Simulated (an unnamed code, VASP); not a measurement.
# One calculation of YTl3Pb, two programs

```
CELL_PARAMETERS angstrom
5.84507 0.00000 0.00000
0.00000 5.84507 0.00000
0.00000 0.00000 5.84507
ATOMIC_POSITIONS crystal
Y 0.00000 0.00000 0.00000
Tl 0.00000 0.50000 0.50000
Tl 0.50000 0.00000 0.50000
Tl 0.50000 0.50000 0.00000
Pb 0.50000 0.50000 0.50000
```

Alike in both runs: functional PBE; k mesh 8 × 8 × 8; occupations gaussian, width 0.1 eV; no spin polarisation.

The unnamed code relaxed the structure, and its values are those at the end. VASP's run is a single point on that final structure, the one shown.

|  | VASP | unnamed code |
| --- | --- | --- |
| version | VASP 6.6.1 | unnamed code |
| potentials or method | VASP PAW PBE potentials, release 64 (Y_sv, Tl_d, Pb_d) | scalar-relativistic, plane waves, PAW |
| plane-wave cutoff (eV) | 520 | 420 |
| valence electrons in the cell | 64 | 64 |

|  | VASP | unnamed code | unnamed code less VASP |
| --- | --- | --- | --- |
| gap on the k mesh at the Fermi level (eV) | none | none | - |
| pressure (GPa) | 0.0 | 0.0 | +0.04 |

A gap of «none» marks a metal or a gap that the smearing closes.

Neither program's run includes spin-orbit coupling.

Time and hardware:

|  | unnamed code | VASP |
| --- | --- | --- |
| wall time | 49 s | not given |
| run on | 1 thread | 1 core |
| processor | Arm Neoverse V2 | virtual AMD Turin |
| launch command | `dft run input.yaml --threads 1 --pin off --max-ram 2560MiB --backend cpu --events-out ev --progress --plain --runs-dir out` | `mpirun -np 1 vasp_std > vasp.out` |

Each run was timed once on a host shared with other jobs, which can slow it. The unnamed code's time covers its whole relaxation, of 4 steps. The unnamed code was a development build. These times show the scale of the cost.
